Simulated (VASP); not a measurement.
Here is a VASP 6.6.1 calculation.

The input INCAR:

```
ALGO = Normal
EDIFF = 1E-7
ENCUT = 520
GGA = PE
ISIF = 2
ISMEAR = 0
LASPH = T
LCHARG = T
LELF = T
LREAL = F
LVHAR = T
LWAVE = F
NBANDS = 34
NELM = 80
PREC = Accurate
SIGMA = 0.1
```

The input KPOINTS:

```
k-points
0
Gamma
  10 10 10
```

The input POSCAR:

```
CoGe3
1.0
    3.9922210234      0.0000000000      0.0000000000
    0.0000000000      3.9922210234      0.0000000000
    0.0000000000      0.0000000000      3.9922210234
Ge Co
3 1
Direct
    0.0000000000      0.5000000000      0.5000000000
    0.5000000000      0.0000000000      0.5000000000
    0.5000000000      0.5000000000      0.0000000000
    0.0000000000      0.0000000000      0.0000000000
```

Potentials or basis: VASP PAW PBE potentials, release 64 (Ge_d, Co).

Launch:

```bash
$ cat potpaw_PBE.64/Ge_d/POTCAR potpaw_PBE.64/Co/POTCAR > POTCAR
$ mpirun -np 1 vasp_std > vasp.out
```

Question: Predict the band gap on the k mesh.

Answer: Zero (an odd number of electrons rules out a gap without spin polarisation).

Question: Estimate the pressure.

Answer: 0.1 GPa.

Caveat: the run has no spin polarisation. Spin polarisation is off, so any magnetic state and its effect on volume and gap are missing.

The PBE single point behind this (4 atoms in its input) took 2 min on one MPI rank of Intel Xeon 6975P-C (Granite Rapids). The host was shared with other jobs, which can slow a run.
